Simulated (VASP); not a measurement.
# Sc3As (Im-3m) in VASP: a series of runs

Runs on Sc3As. Level: PBE. Tasks: single point, relaxation of cell and atoms.

All numbers are computed with VASP 6.6.1; they aren't measurements. Logs are shortened: lines on timing, memory, paths and dates and some standing lists are left out, and cuts for length are marked.

**1. The cell of the first run**

Symmetry: Im-3m, No. 229, cubic system. The conventional cell has a = 5.443 Å, b = 5.443 Å, c = 5.443 Å, α = 90.00°, β = 90.00°, γ = 90.00°. Sc (site symmetry 4/mmm) has 4 Sc at 2.72 Å and 2 As at 2.72 Å within 3.6 Å. Within 3.6 Å of As (site symmetry m-3m) lie 6 Sc at 2.72 Å.

The cell was generated, and may not be a known phase.

**2. Single point, PBE**

INCAR reads:

```
ALGO = Fast
EDIFF = 1E-6
ENCUT = 520
GGA = PE
ISIF = 2
ISMEAR = 0
LASPH = T
LCHARG = F
LREAL = F
LWAVE = F
NBANDS = 27
NELM = 100
PREC = Accurate
SIGMA = 0.1
```

KPOINTS reads:

```
k-points
0
Gamma
  4 4 4
```

POSCAR reads:

```
Sc3As
1.0
   -2.7215713800      2.7215713800      2.7215713800
    2.7215713800     -2.7215713800      2.7215713800
    2.7215713800      2.7215713800     -2.7215713800
Sc As
3 1
Direct
    0.0000000000      0.5000000000      0.5000000000
    0.5000000000      0.0000000000      0.5000000000
    0.5000000000      0.5000000000      0.0000000000
    0.0000000000      0.0000000000      0.0000000000
```

Potentials or basis: VASP PAW PBE potentials, release 64 (Sc_sv, As).

Command:

```bash
$ cat potpaw_PBE.64/Sc_sv/POTCAR potpaw_PBE.64/As/POTCAR > POTCAR
$ mpirun -np 1 vasp_std > vasp.out
```

OUTCAR:

```text
EDIFF = 1E-6
   ENCUT = 520
   GGA = PE
   ISIF = 2
   ISMEAR = 0
   LASPH = T
   LREAL = F
   NELM = 100
   PREC = Accurate

 ion  position               nearest neighbor table
   1  0.000  0.500  0.500-   2 2.72   3 2.72   4 2.72   4 2.72   3 2.72   2 2.72
   2  0.500  0.000  0.500-   1 2.72   3 2.72   4 2.72   3 2.72   4 2.72   1 2.72
   3  0.500  0.500  0.000-   1 2.72   2 2.72   4 2.72   2 2.72   1 2.72   4 2.72
   4  0.000  0.000  0.000-   1 2.72   2 2.72   3 2.72   1 2.72   2 2.72   3 2.72

  LATTYP: Found a body centered cubic cell.
 ALAT       =     5.4431427600

  Lattice vectors:

 A1 = (  -2.7215713800,   2.7215713800,   2.7215713800)
 A2 = (   2.7215713800,  -2.7215713800,   2.7215713800)
 A3 = (   2.7215713800,   2.7215713800,  -2.7215713800)

Analysis of symmetry for initial positions (statically):
=====================================================================
 Subroutine PRICEL returns:
 Original cell was already a primitive cell.

 Routine SETGRP: Setting up the symmetry group for a
 body centered cubic supercell.

 Subroutine GETGRP returns: Found 48 space group operations
 (whereof 48 operations were pure point group operations)
 out of a pool of 48 trial point group operations.

The static configuration has the point symmetry O_h .

Analysis of symmetry for dynamics (positions and initial velocities):
=====================================================================
 Subroutine PRICEL returns:
 Original cell was already a primitive cell.

 Routine SETGRP: Setting up the symmetry group for a
 body centered cubic supercell.

 Subroutine GETGRP returns: Found 48 space group operations
 (whereof 48 operations were pure point group operations)
 out of a pool of 48 trial point group operations.

The dynamic configuration has the point symmetry O_h .

 Subroutine INISYM returns: Found 48 space group operations
 (whereof 48 operations are pure point group operations),
 and found     1 'primitive' translations

----------------------------------------------------------------------------------------

                                     Primitive cell

  volume of cell :      80.6342

  direct lattice vectors                    reciprocal lattice vectors
    -2.721571380  2.721571380  2.721571380     0.000000000  0.183717393  0.183717393
     2.721571380 -2.721571380  2.721571380     0.183717393  0.000000000  0.183717393
     2.721571380  2.721571380 -2.721571380     0.183717393  0.183717393  0.000000000

  length of vectors
     4.713899907  4.713899907  4.713899907     0.259815629  0.259815629  0.259815629

  position of ions in fractional coordinates (direct lattice)
     0.000000000  0.500000000  0.500000000
     0.500000000  0.000000000  0.500000000
     0.500000000  0.500000000  0.000000000
     0.000000000  0.000000000  0.000000000

  ion indices of the primitive-cell ions
   primitive index   ion index
                 1           1
                 2           2
                 3           3
                 4           4

----------------------------------------------------------------------------------------

 KPOINTS: k-points

Automatic generation of k-mesh.
 Grid dimensions read from file:
 generate k-points for:    4    4    4

 Generating k-lattice:

  Cartesian coordinates                     Fractional coordinates (reciprocal lattice)
     0.000000000  0.045929348  0.045929348     0.250000000  0.000000000  0.000000000
     0.045929348  0.000000000  0.045929348     0.000000000  0.250000000  0.000000000
     0.045929348  0.045929348  0.000000000     0.000000000  0.000000000  0.250000000

  Length of vectors
     0.064953907  0.064953907  0.064953907

  Shift w.r.t. Gamma in fractional coordinates (k-lattice)
     0.000000000  0.000000000  0.000000000

 Subroutine IBZKPT returns following result:
 ===========================================

 Found      8 irreducible k-points:

 Following reciprocal coordinates:
            Coordinates               Weight
  0.000000  0.000000  0.000000      1.000000
  0.250000  0.000000  0.000000     12.000000
  0.500000  0.000000  0.000000      6.000000
  0.250000  0.250000  0.000000     24.000000
  0.250000  0.250000  0.250000      2.000000
 -0.250000  0.250000  0.250000      6.000000
  0.500000  0.500000  0.250000     12.000000
  0.500000  0.500000  0.500000      1.000000
   k-points           NKPTS =      8   k-points in BZ     NKDIM =      8   number of bands    NBANDS=     27
   number of dos      NEDOS =    301   number of ions     NIONS =      4
   total plane-waves  NPLWV =  46656
   dimension x,y,z NGX =    36 NGY =   36 NGZ =   36
   dimension x,y,z NGXF=    72 NGYF=   72 NGZF=   72
   ions per type =               3   1
   NGX,Y,Z   is equivalent  to a cutoff of  12.70, 12.70, 12.70 a.u.
   NGXF,Y,Z  is equivalent  to a cutoff of  25.39, 25.39, 25.39 a.u.
 SYSTEM =  unknown system
   PREC   = accura    normal or accurate (medium, high low for compatibility)
   ISTART =      0    job   : 0-new  1-cont  2-samecut
   ICHARG =      2    charge: 1-file 2-atom 10-const
   ISPIN  =      1    spin polarized calculation?
   LNONCOLLINEAR =      F non collinear calculations
   LSORBIT =      F    spin-orbit coupling
   LASPH  =      T    aspherical Exc in radial PAW
   ENCUT  =  520.0 eV  38.22 Ry    6.18 a.u.   8.76  8.76  8.76*2*pi/ulx,y,z
   NELM   =    100;   NELMIN=  2; NELMDL= -5     # of ELM steps
   EDIFF  = 0.1E-05   stopping-criterion for ELM
   LREAL  =      F    real-space projection
   EDIFFG = 0.1E-04   stopping-criterion for IOM
   NSW    =      0    number of steps for IOM
   IBRION =     -1    ionic relax: 0-MD 1-quasi-New 2-CG
   NFREE  =      0    steps in history (QN), initial steepest desc. (CG)
   ISIF   =      2    stress and relaxation
   ISYM   =      2    0-nonsym 1-usesym 2-fastsym
   POTIM  = 0.5000    time-step for ionic-motion
   TEBEG  =    0.0;   TEEND  =   0.0 temperature during run
   PSTRESS=    0.0 pullay stress
   NELECT =      38.0000    total number of electrons
   NUPDOWN=      -1.0000    fix difference up-down
   EMIN   =  10.00;   EMAX   =-10.00  energy-range for DOS
   EFERMI =   0.00;   METHOD = LEGACY
   ISMEAR =     0;   SIGMA  =   0.10  broadening in eV -4-tet -1-fermi 0-gaus
   EFERMI_NEDOS =   21; number of points for ismear=-14 and -15
   IALGO  =     68    algorithm
   IMIX   =      4    mixing-type and parameters
     AMIX     =   0.40;   BMIX     =  1.00
     AMIX_MAG =   1.60;   BMIX_MAG =  1.00
  volume/ion in A,a.u.               =      20.16       136.04
  Fermi-wavevector in a.u.,A,eV,Ry     =   1.273981  2.407475 22.082633  1.623028
  Thomas-Fermi vector in A             =   2.406774
   LORBIT       =      0    0 simple, 1 ext, 2 COOP (PROOUT), +10 PAW based schemes
   GGA     = PE    functional components
   LHFCALC =     F    Hartree Fock is set to
   AEXX    =    0.0000 exact exchange contribution
   IVDW    =     0    specifies the selected vdW correction
   LEPSILON=     F    determine dielectric tensor
   LRPA    =     F    only Hartree local field effects (RPA)
 non-spin polarized calculation
 RMM-DIIS sequential band-by-band and
 Gauss-broadening in eV      SIGMA  =   0.10
  energy-cutoff  :      520.00
  volume of cell :       80.63
 maximum number of plane-waves:      2214
   NGX = 17   NGY = 17   NGZ = 17

 number of electron      38.0000013 magnetization

 Free energy of the ion-electron system (eV)
  ---------------------------------------------------
  ext. energy  EPLUGINS =         0.00000000
  ---------------------------------------------------
  free energy    TOTEN  =       -22.40178748 eV

  energy without entropy =      -22.36183070  energy(sigma->0) =      -22.38180909

 E-fermi :   5.3235     XC(G=0): -10.5497

 val. band max:        5.2864183203   @ k =   0.2500   0.2500   0.0000
 cond. band min:       5.3600287047   @ k =   0.2500   0.0000   0.0000
 fundamental gap:      0.0736103843
 Fermi energy:         5.3235385653

 k-point     1 :       0.0000    0.0000    0.0000
  band No.  band energies     occupation
      1     -43.8881      2.00000
      2     -43.6433      2.00000
      3     -43.6433      2.00000
      4     -23.0232      2.00000
      5     -23.0232      2.00000
      6     -23.0232      2.00000
[... 19 lines left out ...]
     26       8.6906      0.00000
     27       8.7213      0.00000

 k-point     2 :       0.2500    0.0000    0.0000
  band No.  band energies     occupation
      1     -43.8564      2.00000
      2     -43.6746      2.00000
      3     -43.6448      2.00000
      4     -23.0265      2.00000
      5     -22.8869      2.00000
      6     -22.8768      2.00000
[... 19 lines left out ...]
     26       8.4120      0.00000
     27       9.3016      0.00000

 k-point     3 :       0.5000    0.0000    0.0000
  band No.  band energies     occupation
      1     -43.8046      2.00000
      2     -43.7261      2.00000
      3     -43.6463      2.00000
      4     -23.0298      2.00000
      5     -22.5730      2.00000
      6     -22.5303      2.00000
[... 19 lines left out ...]
     26       7.2257      0.00000
     27       8.1244      0.00000

 k-point     4 :       0.2500    0.2500    0.0000
  band No.  band energies     occupation
      1     -43.8054      2.00000
      2     -43.7245      2.00000
      3     -43.6471      2.00000
      4     -22.8933      2.00000
      5     -22.8846      2.00000
      6     -22.5538      2.00000
[... 19 lines left out ...]
     26       7.9480      0.00000
     27       8.3067      0.00000

 k-point     5 :       0.2500    0.2500    0.2500
  band No.  band energies     occupation
      1     -43.7262      2.00000
      2     -43.7262      2.00000
      3     -43.7262      2.00000
      4     -22.5458      2.00000
      5     -22.5458      2.00000
      6     -22.5458      2.00000
[... 19 lines left out ...]
     26       8.0815      0.00000
     27       8.3292      0.00000

 k-point     6 :      -0.2500    0.2500    0.2500
  band No.  band energies     occupation
      1     -43.8382      2.00000
      2     -43.7229      2.00000
      3     -43.6144      2.00000
      4     -23.0352      2.00000
      5     -23.0352      2.00000
      6     -22.5736      2.00000
[... 19 lines left out ...]
     26       7.6975      0.00000
     27       8.4809      0.00000

 k-point     7 :       0.5000    0.5000    0.2500
  band No.  band energies     occupation
      1     -43.8029      2.00000
      2     -43.7722      2.00000
      3     -43.6002      2.00000
      4     -23.0437      2.00000
      5     -22.9115      2.00000
      6     -22.9025      2.00000
[... 19 lines left out ...]
     26       8.0015      0.00000
     27       8.3928      0.00000

 k-point     8 :       0.5000    0.5000    0.5000
  band No.  band energies     occupation
      1     -43.8011      2.00000
      2     -43.8011      2.00000
      3     -43.5713      2.00000
      4     -23.0572      2.00000
      5     -23.0572      2.00000
      6     -23.0572      2.00000
[... 19 lines left out ...]
     26       8.1768      0.00000
     27       8.1814      0.00000

------------------------ aborting loop because EDIFF is reached ----------------------------------------

  FORCE on cell =-STRESS in cart. coord.  units (eV):
  Direction    XX          YY          ZZ          XY          YZ          ZX
  --------------------------------------------------------------------------------------
  -------------------------------------------------------------------------------------
  Total        5.1610764      5.1610764      5.1610764     -0.0000000     -0.0000000      0.0000000
  in kB      102.5490613    102.5490613    102.5490613     -0.0000000     -0.0000000      0.0000000
  external PRESSURE =     102.5490613 kB  Pullay stress =       0.0000000 kB

 VOLUME and BASIS-vectors are now :
 -----------------------------------------------------------------------------
  energy-cutoff  :      520.00
  volume of cell :       80.63
      direct lattice vectors                 reciprocal lattice vectors
    -2.721571380  2.721571380  2.721571380     0.000000000  0.183717393  0.183717393
     2.721571380 -2.721571380  2.721571380     0.183717393  0.000000000  0.183717393
     2.721571380  2.721571380 -2.721571380     0.183717393  0.183717393  0.000000000

 POSITION                                       TOTAL-FORCE (eV/Angst)
 -----------------------------------------------------------------------------------
      2.72157      0.00000      0.00000        -0.000000     -0.000000     -0.000000
      0.00000      2.72157      0.00000         0.000000      0.000000      0.000000
      0.00000      0.00000      2.72157         0.000000     -0.000000     -0.000000
      0.00000      0.00000      0.00000        -0.000000      0.000000      0.000000
 -----------------------------------------------------------------------------------
    total drift:                                0.000000      0.000000     -0.000000

  FREE ENERGIE OF THE ION-ELECTRON SYSTEM (eV)
  ---------------------------------------------------
  free  energy   TOTEN  =       -22.4017874838 eV

  energy  without entropy=      -22.3618307018  energy(sigma->0) =      -22.38180909
```

Run time: 18 s. Hardware: 1 thread of Intel Xeon Platinum 8488C (Sapphire Rapids), shared host; peak memory 0.2 GiB.

What came out:

```yaml
Free_energy: -22.4018 eV
Pressure: 10.3 GPa
Band_gap_on_the_k_mesh: zero (bands 19 and 20 overlap by 1.94 eV)
```

Levels at points of the mesh, in eV from the Fermi level:
```csv
k point,band 17,band 18,band 19,band 20,band 21,band 22
"(0.00, 0.00, 0.00)",-1.88,-1.57,-1.57,-1.57,-0.46,-0.46
"(0.50, 0.00, 0.00)",-0.57,-0.29,-0.28,0.69,1.00,1.26
"(0.50, 0.50, 0.50)",-1.27,-1.27,-0.25,-0.25,-0.25,-0.12
```

Caveat: the k points lie up to 0.41 Å⁻¹ apart, too coarse for converged energies and pressures of a metal.

**3. Single point, PBE**

This run uses another cell than the first one, of 23.57 Å³/atom.

INCAR reads:

```
ALGO = Fast ; EDIFF = 1E-7
ENCUT = 520 ; GGA = PE
ISIF = 2 ; ISMEAR = 0
LASPH = True ; LCHARG = True
LELF = True ; LREAL = False
LVHAR = True ; LWAVE = False
NBANDS = 27 ; NELM = 60
PREC = Accurate ; SIGMA = 0.1
```

KPOINTS is that of step 2.

POSCAR reads:

```
Sc3As
1.0
   -2.8672035062      2.8672035062      2.8672035062
    2.8672035062     -2.8672035062      2.8672035062
    2.8672035062      2.8672035062     -2.8672035062
Sc As
3 1
Direct
    0.0000000000      0.5000000000      0.5000000000
    0.5000000000      0.0000000000      0.5000000000
    0.5000000000      0.5000000000      0.0000000000
    0.0000000000      0.0000000000      0.0000000000
```

Potentials or basis: VASP PAW PBE potentials, release 64 (Sc_sv, As).

Command:

```bash
$ cat potpaw_PBE.64/Sc_sv/POTCAR potpaw_PBE.64/As/POTCAR > POTCAR
$ mpirun -np 1 vasp_std > vasp.out
```

It took 30 s on 1 thread of Intel Xeon Platinum 8488C (Sapphire Rapids), shared host; peak memory 0.23 GiB.

Results (log left out):

- Free energy: -22.8030 eV
- Pressure: 0.3 GPa
- Band gap on the k mesh: zero (bands 19 and 20 overlap by 1.59 eV)

Levels at points of the mesh, in eV from the Fermi level:
```tsv
k point	band 17	band 18	band 19	band 20	band 21	band 22
(0.00, 0.00, 0.00)	-1.51	-1.37	-1.37	-1.37	-0.35	-0.35
(0.50, 0.00, 0.00)	-0.55	-0.52	-0.13	0.76	0.76	1.06
(0.50, 0.50, 0.50)	-1.38	-1.38	-0.03	-0.02	-0.02	-0.02
```

Caveat: the k points lie up to 0.39 Å⁻¹ apart, too coarse for converged energies and pressures of a metal.

**4. Relaxation of cell and atoms, PBE**

INCAR reads:

```
  ALGO = Normal
  EDIFF = 1E-6
  EDIFFG = -0.04
  ENCUT = 600
  GGA = PE
  IBRION = 2
  ISIF = 3
  ISMEAR = 0
  LASPH = T
  LCHARG = F
  LREAL = F
  LWAVE = F
  NELM = 100
  NSW = 90
  PREC = Accurate
  SIGMA = 0.1
```

KPOINTS is that of step 3.

POSCAR reads:

```
Sc3As
1.0
   -2.7215713800      2.7215713800      2.7215713800
    2.7215713800     -2.7215713800      2.7215713800
    2.7215713800      2.7215713800     -2.7215713800
Sc As
3 1
Direct
    0.0000000000      0.5000000000      0.5000000000
    0.5000000000      0.0000000000      0.5000000000
    0.5000000000      0.5000000000      0.0000000000
    0.0000000000      0.0000000000      0.0000000000
```

Command:

```bash
$ cat potpaw_PBE.64/Sc_sv/POTCAR potpaw_PBE.64/As/POTCAR > POTCAR
$ mpirun -np 1 vasp_std > vasp.out
```

It took 46 s on 1 thread of Intel Xeon Platinum 8488C (Sapphire Rapids), shared host; peak memory 0.25 GiB.

The run converged. Its results:

| Property | Result |
| --- | --- |
| Free energy | -22.8017 eV |
| Relaxed volume | 23.69 Å³/atom |
| Relaxed cell | a = 4.974 Å, b = 4.974 Å, c = 4.974 Å, α = 109.47°, β = 109.47°, γ = 109.47° |
| Space group after relaxing (to 0.1 Å) | Im-3m (No. 229) |
| Energy gained by relaxing | 99.7 meV/atom |
| Ionic steps | 3 |
| Pressure after relaxing | 0.0 GPa |
| Band gap on the k mesh | zero (bands 19 and 20 overlap by 1.57 eV) |

The path:
| step | energy change (eV) | largest force (eV/Å) | pressure (GPa) | volume (Å³) |
| --- | --- | --- | --- | --- |
| 1 | 0.0000 | 0.0000 | 10.29 | 80.63 |
| 2 | -0.3939 | 0.0000 | -0.85 | 96.70 |
| 3 | -0.3989 | 0.0000 | 0.04 | 94.76 |

Final structure:
```yaml
crystal:
  lattice:
    - [-2.87200, 2.87200, 2.87200]
    - [2.87200, -2.87200, 2.87200]
    - [2.87200, 2.87200, -2.87200]
  atoms:
    - { symbol: Sc, position: [0.00000, 0.50000, 0.50000] }
    - { symbol: Sc, position: [0.50000, 0.00000, 0.50000] }
    - { symbol: Sc, position: [0.50000, 0.50000, 0.00000] }
    - { symbol: As, position: [0.00000, 0.00000, 0.00000] }
```

Levels at points of the mesh, in eV from the Fermi level:
```
           k point  band 15  band 16  band 17  band 18  band 19  band 20  band 21  band 22  band 23
(0.00, 0.00, 0.00)    -1.51    -1.51    -1.51    -1.36    -1.36    -1.36    -0.35    -0.35     2.31
(0.50, 0.00, 0.00)    -2.85    -2.61    -0.56    -0.52    -0.13     0.75     0.76     1.05     1.24
(0.50, 0.50, 0.50)    -2.91    -2.91    -1.38    -1.38    -0.03    -0.01    -0.01    -0.01     2.06
```

Caveat: the k points lie up to 0.39 Å⁻¹ apart in the final cell, too coarse for converged energies and pressures of a metal; the volume moved by over 15 % at a fixed basis, so the end points are rough.

(Continued in part 2 of 2.)

The gap in the log of VASP goes by the Fermi energy; the results here count the filled bands.